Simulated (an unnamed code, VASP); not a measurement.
HPtO2 in VASP and in the unnamed code

```
Pt O H
1.0
    10.29543    0.00000    0.00000
     0.00000    3.12831    0.00000
     0.00000    0.00000    4.76179
Pt O H
4 8 4
Direct
  0.85250 0.25000 0.04890
  0.64750 0.75000 0.54890
  0.35250 0.25000 0.45110
  0.14750 0.75000 0.95110
  0.20180 0.25000 0.70610
  0.29820 0.75000 0.20610
  0.70180 0.25000 0.79390
  0.79820 0.75000 0.29390
  0.05160 0.25000 0.20510
  0.44840 0.75000 0.70510
  0.55160 0.25000 0.29490
  0.94840 0.75000 0.79490
  0.08220 0.25000 0.40950
  0.41780 0.75000 0.90950
  0.58220 0.25000 0.09050
  0.91780 0.75000 0.59050
```

Alike in both runs: task single point; functional r2SCAN; k mesh 3 × 10 × 7; no spin polarisation.

|  | VASP | unnamed code |
| --- | --- | --- |
| version | VASP 6.6.1 | unnamed code |
| potentials or method | VASP PAW PBE potentials, release 64 (Pt, O, H) | PAW plane waves |
| plane-wave cutoff (eV) | 660 | 500 |
| occupations | fermi-dirac, width 0.1 eV | fermi-dirac |
| valence electrons in the cell | 92 | 124 |

The unnamed code gave:

```
pressure (GPa)                                                : 7.0
traceless stress, the component that is largest in VASP (GPa) : -8.93
rms of the force components (eV/Å)                            : 0.831
```

Q: Which values does VASP return?

A: Pressure (GPa): 7.9; traceless stress, the component that is largest in VASP (GPa): -8.75; rms of the force components (eV/Å): 0.835.

VASP's potentials were made for PBE, not for r2SCAN. Atom by atom the forces differ by 0.053 eV/Å (rms over components). VASP's potentials hold 92 valence electrons a cell and the unnamed code's 124, so a difference there can come from the potentials and not from the codes.

Neither program's run includes spin-orbit coupling.
